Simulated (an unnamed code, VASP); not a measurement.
**Two plane-wave programs on Be**

The input INCAR:

```
ALGO     = Normal         # electronic algorithm
EDIFF    = 1E-6           # SCF threshold, eV
ENCUT    = 520            # plane-wave cutoff, eV
GGA      = PS             # functional
ISIF     = 2              # what is computed and relaxed
ISMEAR   = 0              # smearing method
LASPH    = T              # aspherical terms in the spheres
LCHARG   = T              # write CHGCAR
LELF     = T              # ELF
LREAL    = F              # projectors in reciprocal space
LVHAR    = T            
LWAVE    = F              # write WAVECAR
NBANDS   = 9              # bands
NELM     = 60             # most SCF steps
PREC     = Accurate       # precision mode
SIGMA    = 0.15           # smearing width, eV
```

File KPOINTS:

```
k-points
0
Gamma
  24 24 14
```

Contents of POSCAR:

```
Be
1.0
    2.3339945147      0.0000000000      0.0000000000
   -1.1669972574      2.0212985420      0.0000000000
    0.0000000000      0.0000000000      3.7089270000
Be
2
Direct
    0.3333333333      0.6666666667      0.2500000000
    0.6666666667      0.3333333333      0.7500000000
```

Input for the unnamed code:

```yaml
crystal:
  lattice:
    - [2.3339945147, 0.0, 0.0]
    - [-1.1669972574, 2.021298542, 0.0]
    - [0.0, 0.0, 3.708927]
  atoms:
    - { symbol: Be, position: [0.3333333333, 0.6666666667, 0.25] }
    - { symbol: Be, position: [0.6666666667, 0.3333333333, 0.75] }
basis:
  ecutwfc: 420
kpoints:
  mp_grid: { grid: [24, 24, 14] }
hamiltonian:
  xc: pbesol
scf:
  occupations: { method: gaussian, width: 0.15 }
output:
  forces: true
  stress: true
  eigenvalues: true
```

Change from the starting cell: strain +0.015 along x and y, +0.030 along z, atoms carried along.

Alike in both runs: task single point; functional PBEsol; k mesh 24 × 24 × 14; occupations gaussian, width 0.15 eV; no spin polarisation.

|  | VASP | unnamed code |
| --- | --- | --- |
| version | VASP 6.6.1 | unnamed code |
| potentials or method | VASP PAW PBE potentials, release 64 (Be) | scalar-relativistic, plane waves, PAW |
| plane-wave cutoff (eV) | 520 | 420 |
| valence electrons in the cell | 4 | 4 |

The unnamed code gave:

- gap on the k mesh at the Fermi level (eV): none
- pressure (GPa): -11.5
- traceless stress, the component that is largest in VASP (GPa): -2.77

Q: Estimate VASP's values.

A: gap on the k mesh at the Fermi level (eV): none; pressure (GPa): -11.2; traceless stress, the component that is largest in VASP (GPa): -2.74.

VASP's potentials were made for PBE, not for PBEsol. A gap of «none» marks a metal or a gap that the smearing closes. With one functional, cell and mesh, what is left measures potentials, basis and numerics.

How long it took:

|  | unnamed code | VASP |
| --- | --- | --- |
| wall time | 3.5 s | not given |
| run on | 1 thread | 1 core |
| processor | Arm Neoverse V1 | Intel Xeon 6975P-C (Granite Rapids) |
| launch command | `dft run input.yaml --threads 1 --pin off --max-ram 2560MiB --backend cpu --events-out ev --progress --plain --runs-dir out` | `mpirun -np 1 vasp_std > vasp.out` |

Each time is that of a single run on a shared host, so it is rough. A time includes anything else that the run computed. The unnamed code was a development build.
